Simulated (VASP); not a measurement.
CCl2F2:

```
C Cl F
1.0
     4.26862    0.00000    0.00000
    -2.13431    3.69674    0.00000
     0.00000    0.00000    6.84396
C Cl F
1 2 2
Direct
  0.00000 0.00000 0.00000
  0.33333 0.66667 0.36944
  0.66667 0.33333 0.63056
  0.33333 0.66667 0.76793
  0.66667 0.33333 0.23207
```

* Program: VASP 6.6.1
* Task: relaxation of cell and atoms
* Functional: PBE
* Potentials or basis: VASP PAW PBE potentials, release 64 (C, Cl, F)
* Cutoff: 600 eV
* k mesh: 6 × 6 × 4
* Occupations: gaussian, width 0.1 eV
* Spin: no spin polarisation

At the start: pressure -5.9 GPa; volume 21.60 Å³/atom.

How do energy, volume and symmetry change on relaxing?

Over 29 steps the energy falls by 949.9 meV/atom and the volume is 14.89 Å³/atom (-31.1 %); space group P-3m1 (No. 164, to 0.05 Å).

The path:
```
step  energy change (eV)  largest force (eV/Å)  pressure (GPa)  volume (Å³)
   1              0.0000                1.2699           -5.92       108.00
   2             -0.6106                1.5965           -5.26        95.99
   3             -1.3027                2.8561           12.86        65.30
   4             -1.4002                2.4321            2.98        74.13
   5             -1.4153                2.5779            5.77        70.97
   6             -1.7950                2.3579            7.15        68.43
   7             -2.5255                1.4259           14.45        61.15
   8             -3.2116                0.4678            5.33        66.66
   9             -3.4172                0.1738            1.05        71.21
  10             -3.4431                0.2607           -0.29        73.34
  11             -3.4442                0.2912           -0.80        74.26
  12             -3.5579                0.3030           -0.21        74.22
  13             -3.9090                0.5932            1.99        73.65
  14             -4.2058                1.9377           10.21        70.61
  15             -4.2356                1.9407            9.92        70.96
  16             -4.3001                1.9416            9.02        71.99
  17             -4.3325                1.8952            6.91        73.84
  18             -4.3384                1.9122            7.48        73.38
  19             -4.4042                1.7345            6.26        74.02
  20             -4.5507                1.2428            2.95        75.94
  21             -4.6509                0.4413           -2.18        79.85
  22             -4.6511                0.4759           -1.97        79.65
  23             -4.6648                0.4503           -1.79        79.22
  24             -4.6995                0.3694           -1.21        77.94
  25             -4.7367                0.2032            0.04        75.42
  26             -4.7386                0.1462            0.49        74.63
  27             -4.7452                0.0453            0.04        74.74
  28             -4.7476                0.0675           -0.42        74.85
  29             -4.7493                0.0382           -0.06        74.44
```

Final structure:
```
C Cl F
1.0
     3.08523    0.00000    0.00000
    -1.54262    2.67189    0.00000
     0.00000    0.00000    9.03054
C Cl F
1 2 2
Direct
  0.00000 0.00000 0.00000
  0.33333 0.66667 0.38499
  0.66667 0.33333 0.61501
  0.33333 0.66667 0.89534
  0.66667 0.33333 0.10466
```

Caveat: the volume moved by over 15 % at a fixed basis, so the end points are rough.

A run of the PBE cell relaxation behind this (5 atoms in its input) needed 29 min of wall time on one MPI rank of Intel Xeon Platinum 8375C (Ice Lake). Launch command: `mpirun -np 1 vasp_std > vasp.out`. The host was shared with other jobs, which can slow a run.
